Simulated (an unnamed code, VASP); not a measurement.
# CrSeS in VASP and in the unnamed code

Contents of INCAR:

```
ALGO     = Normal         # electronic algorithm
DIPOL    = 0.5 0.5 0.302
EDIFF    = 1E-6           # SCF threshold, eV
ENCUT    = 400            # plane-wave cutoff, eV
GGA      = PE             # functional
GGA_COMPAT= F            
IDIPOL   = 3            
ISIF     = 2              # what is computed and relaxed
ISMEAR   = -1             # smearing method
LASPH    = T              # aspherical terms in the spheres
LCHARG   = F              # write CHGCAR
LDIPOL   = T            
LREAL    = F              # projectors in reciprocal space
LWAVE    = F              # write WAVECAR
NBANDS   = 19             # bands
NELM     = 120            # most SCF steps
NELMDL   = -8           
PREC     = Accurate       # precision mode
SIGMA    = 0.02           # smearing width, eV
```

The input KPOINTS:

```
k-points
0
Gamma
  6 6 1
```

POSCAR

```
CrSeS
1.0
    3.1546729291      0.0000000000      0.0000000000
   -1.5773364646      2.7320268972      0.0000000000
    0.0000000000      0.0000000000     29.8097977360
Cr S Se
1 1 1
Direct
    0.0000000000      0.0000000000      0.3046117830
    0.3333333333      0.6666666667      0.3508380494
    0.6666666667      0.3333333333      0.2502926433
```

Input for the unnamed code:

```yaml
crystal:
  lattice:
    - [3.1546729291, 0.0, 0.0]
    - [-1.5773364646, 2.7320268972, 0.0]
    - [0.0, 0.0, 29.809797736]
  atoms:
    - { symbol: Cr, position: [0.0, 0.0, 0.304611783] }
    - { symbol: S, position: [0.3333333333, 0.6666666667, 0.3508380494] }
    - { symbol: Se, position: [0.6666666667, 0.3333333333, 0.2502926433] }
  periodic: [true, true, false]
kpoints:
  mp_grid: { grid: [6, 6, 1] }
hamiltonian:
  xc: pbe
scf:
  occupations: { method: fermi_dirac, width: 0.02 }
  n_extra_bands: 4
output:
  forces: true
  stress: true
  eigenvalues: true
basis:
  xc_grid: 3
```

Alike in both runs: task single point; functional PBE; k mesh 6 × 6 × 1; occupations fermi-dirac, width 0.02 eV; no spin polarisation.

|  | VASP | unnamed code |
| --- | --- | --- |
| version | VASP 6.6.1 | unnamed code |
| potentials or method | VASP PAW PBE potentials, release 64 (Cr_pv, S, Se) | plane waves |
| plane-wave cutoff (eV) | 400 | 420 |
| valence electrons in the cell | 24 | 36 |

```tsv
	VASP	unnamed code	unnamed code less VASP
rms of the force components (eV/Å)	0.124	0.124	0.0000
```

Atom by atom the forces differ by 0.009 eV/Å (rms over components). VASP's potentials hold 24 valence electrons a cell and the unnamed code's 36, so a difference there can come from the potentials and not from the codes.

The k mesh is coarse, so the values compare programs but aren't converged.

Run times:

- unnamed code: 1.5 s of wall time on 4 threads of an Arm Neoverse V1, started by `dft run input.yaml --threads 4 --pin off --max-ram 4608MiB --backend cpu --events-out ev --progress --plain --runs-dir out`.

Each run was timed once on a shared host, so it is rough. A time includes anything else that the run computed. The unnamed code was a development build. These times show the scale of the cost.
